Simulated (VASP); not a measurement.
# Sr3TeC (R-3c) in VASP: further runs, part 2 of 2

VASP 6.6.1. The steps go on from the part before.

## Step 3: Single point, PBE

Contents of INCAR:

```
SYSTEM = Sr3TeC
ALGO = Normal
EDIFF = 1E-6
ENCUT = 520
GGA = PE
ISIF = 2
ISMEAR = 0
LASPH = .True.
LCHARG = .False.
LREAL = .False.
LWAVE = .False.
NBANDS = 51
NELM = 80
PREC = Accurate
SIGMA = 0.2
```

Contents of KPOINTS:

```
k-points
0
Gamma
  6 6 6
  0 0 0
```

Contents of POSCAR:

```
Sr3TeC
1.0
    3.8173751870      2.2039625918      6.1943995036
   -3.8173751870      2.2039625918      6.1943995036
    0.0000000000     -4.4079251836      6.1943995036
Sr Te C
6 2 2
Direct
    0.7865781431      0.2500000000      0.7134218569
    0.7134218569      0.7865781431      0.2500000000
    0.2500000000      0.7134218569      0.7865781431
    0.2134218569      0.7500000000      0.2865781431
    0.2865781431      0.2134218569      0.7500000000
    0.7500000000      0.2865781431      0.2134218569
    0.7500000000      0.7500000000      0.7500000000
    0.2500000000      0.2500000000      0.2500000000
    0.5000000000      0.5000000000      0.5000000000
    0.0000000000      0.0000000000      0.0000000000
```

Potentials or basis: VASP PAW PBE potentials, release 64 (Sr_sv, Te, C).

Launch:

```
cat potpaw_PBE.64/Sr_sv/POTCAR potpaw_PBE.64/Te/POTCAR potpaw_PBE.64/C/POTCAR > POTCAR
mpirun -np 1 vasp_std > vasp.out
```

OUTCAR:

```text
SYSTEM = Sr3TeC
   EDIFF = 1E-6
   ENCUT = 520
   GGA = PE
   ISIF = 2
   ISMEAR = 0
   LASPH = .True.
   LREAL = .False.
   NELM = 80
   PREC = Accurate

 ion  position               nearest neighbor table
   1  0.787  0.250  0.713-  10 2.71   9 2.71   8 3.54   6 3.81   6 3.81   7 3.81   5 3.81   5 3.81
                             7 3.81   2 3.85   2 3.85   3 3.85   3 3.85   8 4.10   4 5.01   4 5.01
   2  0.713  0.787  0.250-   9 2.71  10 2.71   8 3.54   7 3.81   7 3.81   6 3.81   4 3.81   6 3.81
                             4 3.81   1 3.85   3 3.85   3 3.85   1 3.85   8 4.10   5 5.01   5 5.01
   3  0.250  0.713  0.787-   9 2.71  10 2.71   8 3.54   4 3.81   4 3.81   5 3.81   7 3.81   5 3.81
                             7 3.81   2 3.85   2 3.85   1 3.85   1 3.85   8 4.10   6 5.01   6 5.01
   4  0.213  0.750  0.287-  10 2.71   9 2.71   7 3.54   3 3.81   3 3.81   8 3.81   2 3.81   8 3.81
                             2 3.81   5 3.85   5 3.85   6 3.85   6 3.85   7 4.10   1 5.01   1 5.01
   5  0.287  0.213  0.750-   9 2.71  10 2.71   7 3.54   8 3.81   8 3.81   1 3.81   3 3.81   3 3.81
                             1 3.81   6 3.85   4 3.85   4 3.85   6 3.85   7 4.10   2 5.01   2 5.01
   6  0.750  0.287  0.213-   9 2.71  10 2.71   7 3.54   1 3.81   1 3.81   2 3.81   8 3.81   8 3.81
                             2 3.81   5 3.85   5 3.85   4 3.85   4 3.85   7 4.10   3 5.01   3 5.01
   7  0.750  0.750  0.750-   4 3.54   6 3.54   5 3.54   2 3.81   2 3.81   1 3.81   3 3.81   1 3.81
                             3 3.81   4 4.10   6 4.10   5 4.10
   8  0.250  0.250  0.250-   1 3.54   3 3.54   2 3.54   5 3.81   5 3.81   6 3.81   4 3.81   4 3.81
                             6 3.81   1 4.10   3 4.10   2 4.10
   9  0.500  0.500  0.500-   2 2.71   5 2.71   3 2.71   6 2.71   1 2.71   4 2.71
  10  0.000  0.000  0.000-   2 2.71   5 2.71   4 2.71   1 2.71   3 2.71   6 2.71

  LATTYP: Found a trigonal (rhomboedric) cell.
 ALAT       =     7.6026567484
 COS(alpha) =     0.4957697202

  Lattice vectors:

 A1 = (   3.8173751870,   2.2039625918,   6.1943995036)
 A2 = (  -3.8173751870,   2.2039625918,   6.1943995036)
 A3 = (   0.0000000000,  -4.4079251836,   6.1943995036)

Analysis of symmetry for initial positions (statically):
=====================================================================
 Subroutine PRICEL returns:
 Original cell was already a primitive cell.

 Routine SETGRP: Setting up the symmetry group for a
[... 175 lines left out ...]
   NGX = 29   NGY = 29   NGZ = 29

 number of electron      80.0000001 magnetization

 Free energy of the ion-electron system (eV)
  ---------------------------------------------------
  ext. energy  EPLUGINS =         0.00000000
  ---------------------------------------------------
  free energy    TOTEN  =       -38.29575217 eV

  energy without entropy =      -38.24146462  energy(sigma->0) =      -38.26860839

 E-fermi :   3.8863     XC(G=0):  -8.6832

 val. band max:        3.7752095746   @ k =   0.3333   0.1667   0.1667
 cond. band min:       3.9071839095   @ k =   0.1667   0.1667  -0.0000
 fundamental gap:      0.1319743349
 Fermi energy:         3.8863094918

 k-point     1 :       0.0000    0.0000    0.0000
  band No.  band energies     occupation
      1     -31.8671      2.00000
      2     -31.8260      2.00000
      3     -31.8260      2.00000
      4     -31.8224      2.00000
      5     -31.8049      2.00000
      6     -31.8049      2.00000
[... 1285 lines left out ...]
     50       6.1102      0.00000
     51       6.2117      0.00000

 [... further k-points ...]

------------------------ aborting loop because EDIFF is reached ----------------------------------------

  FORCE on cell =-STRESS in cart. coord.  units (eV):
  Direction    XX          YY          ZZ          XY          YZ          ZX
  --------------------------------------------------------------------------------------
  -------------------------------------------------------------------------------------
  Total        0.2688584      0.2688584      0.2708193      0.0000000      0.0000000      0.0000000
  in kB        1.3775731      1.3775731      1.3876203      0.0000000      0.0000000      0.0000000
  external PRESSURE =       1.3809222 kB  Pullay stress =       0.0000000 kB

 VOLUME and BASIS-vectors are now :
 -----------------------------------------------------------------------------
  energy-cutoff  :      520.00
  volume of cell :      312.69
      direct lattice vectors                 reciprocal lattice vectors
     3.817375187  2.203962592  6.194399504     0.130980052  0.075621368  0.053812050
    -3.817375187  2.203962592  6.194399504    -0.130980052  0.075621368  0.053812050
     0.000000000 -4.407925184  6.194399504     0.000000000 -0.151242736  0.053812050

 POSITION                                       TOTAL-FORCE (eV/Angst)
 -----------------------------------------------------------------------------------
      2.04832     -0.86013     10.84020         0.001508      0.002613      0.000000
     -0.27926      2.20396     10.84020        -0.003017     -0.000000     -0.000000
     -1.76906     -1.34383     10.84020         0.001508     -0.002613      0.000000
     -2.04832      0.86013      7.74300        -0.001508     -0.002613      0.000000
      0.27926     -2.20396      7.74300         0.003017     -0.000000      0.000000
      1.76906      1.34383      7.74300        -0.001508      0.002613      0.000000
      0.00000      0.00000     13.93740         0.000000     -0.000000      0.000000
      0.00000      0.00000      4.64580        -0.000000     -0.000000      0.000000
      0.00000      0.00000      9.29160        -0.000000     -0.000000      0.000000
      0.00000      0.00000      0.00000         0.000000     -0.000000      0.000000
 -----------------------------------------------------------------------------------
    total drift:                               -0.000000     -0.000000      0.000000

  FREE ENERGIE OF THE ION-ELECTRON SYSTEM (eV)
  ---------------------------------------------------
  free  energy   TOTEN  =       -38.2957521684 eV

  energy  without entropy=      -38.2414646168  energy(sigma->0) =      -38.26860839
```

Run time: 8.7 min. Hardware: 1 thread of Intel Xeon Platinum 8488C (Sapphire Rapids), shared host; peak memory 0.76 GiB.

What came out:

```yaml
Free_energy: -38.2958 eV
Pressure: 0.1 GPa
Largest_force: 0.003 eV/Å
Band_gap_on_the_k_mesh: 0.01 eV
```

Forces in eV/Å, atoms in the order of the input:
```
Sr   0.002  0.003  0.000
Sr  -0.003  0.000  0.000
Sr   0.002 -0.003  0.000
Sr  -0.002 -0.003  0.000
Sr   0.003  0.000  0.000
Sr  -0.002  0.003  0.000
Te   0.000  0.000  0.000
Te   0.000  0.000  0.000
C    0.000  0.000  0.000
C    0.000  0.000  0.000
```

Levels at points of the mesh, in eV from the valence-band top:
| k point | band 36 | band 37 | band 38 | band 39 | band 40 | band 41 | band 42 | band 43 | band 44 | band 45 |
| --- | --- | --- | --- | --- | --- | --- | --- | --- | --- | --- |
| (0.00, 0.00, 0.00) | -2.15 | -2.13 | -0.63 | -0.38 | -0.38 | 0.22 | 0.22 | 0.27 | 0.81 | 0.81 |
| (0.50, 0.00, 0.00) | -1.08 | -0.98 | -0.98 | -0.95 | -0.95 | 0.92 | 0.92 | 0.99 | 0.99 | 1.14 |
| (0.50, 0.50, 0.00) | -1.42 | -1.38 | -0.60 | -0.32 | -0.27 | 0.65 | 0.75 | 1.03 | 1.47 | 1.62 |
| (0.50, 0.50, 0.50) | -1.04 | -1.04 | -1.04 | -0.93 | -0.93 | 1.08 | 1.08 | 1.10 | 1.10 | 1.10 |

Caveat: the smearing spreads over this small gap; semilocal functionals underestimate gaps, and a narrow one can read as zero; spin-orbit coupling is left out, which moves the levels of the heavy elements.

The gap in the log of VASP goes by the Fermi energy; the results here count the filled bands.